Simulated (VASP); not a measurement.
Wanted: the native input for a VASP 6.6.1 run.

```yaml
Task: relaxation of cell and atoms
Functional: PBE
Potentials_or_basis: VASP PAW PBE potentials, release 64 (Mg, Si)
Cutoff: 600 eV
k_mesh: 8 × 8 × 8
Occupations: gaussian, width 0.1 eV
Spin: no spin polarisation
Target_pressure: 40 GPa
Dipole_correction: no
Further_INCAR_settings: ALGO = Normal; EDIFF = 1e-07; IBRION = 2; EDIFFG = -0.03; NSW = 80; ISIF = 3
```

The structure of MgSi lies in POSCAR:

```
MgSi
1.0
    0.0000000000      2.5900000000      2.5900000000
    2.5900000000      0.0000000000      2.5900000000
    2.5900000000      2.5900000000      0.0000000000
Mg Si
1 1
Direct
    0.0000000000      0.0000000000      0.0000000000
    0.5000000000      0.5000000000      0.5000000000
```

The input as run:

INCAR

```
SYSTEM = MgSi
PREC = Accurate ; ENCUT = 600
EDIFF = 1E-7 ; ISMEAR = 0
SIGMA = 0.1 ; LREAL = .FALSE.
LASPH = .TRUE. ; NELM = 120
ALGO = Normal ; ISIF = 3
LWAVE = .FALSE. ; LCHARG = .FALSE.
GGA = PE ; IBRION = 2
NSW = 80 ; EDIFFG = -0.03
PSTRESS = 400.0 ; GGA_COMPAT = .FALSE.
NELMIN = 4
```

KPOINTS

```
regular mesh
0
G
  8 8 8
  0 0 0
```

Potentials or basis: VASP PAW PBE potentials, release 64 (Mg, Si).

Run with:

```sh
$ cat potpaw_PBE.64/Mg/POTCAR potpaw_PBE.64/Si/POTCAR > POTCAR
$ mpirun -np 1 vasp_std > vasp.out
```

Results of the run:

```yaml
Relaxed_volume: 14.38 Å³/atom
Relaxed_cell: a = 3.439 Å, b = 3.439 Å, c = 3.439 Å, α = 60.00°, β = 60.00°, γ = 60.00°
Space_group_after_relaxing_to_0.1_Å: Fm-3m (No. 225)
Energy_change_on_relaxing_the_run_minimises_the_enthalpy: +472.0 meV/atom
Ionic_steps: 5
Pressure_after_relaxing: 40.3 GPa
Band_gap_on_the_k_mesh: zero (bands 3 and 4 overlap by 5.66 eV)
```

Caveat: the cell is relaxed towards a set pressure, so the run minimises the enthalpy, not the energy; the volume moved by over 15 % at a fixed basis, so the end points are rough.

It took 32 s on 1 thread of Intel Xeon 8481C, with other jobs on the host, peak memory 0.18 GiB.
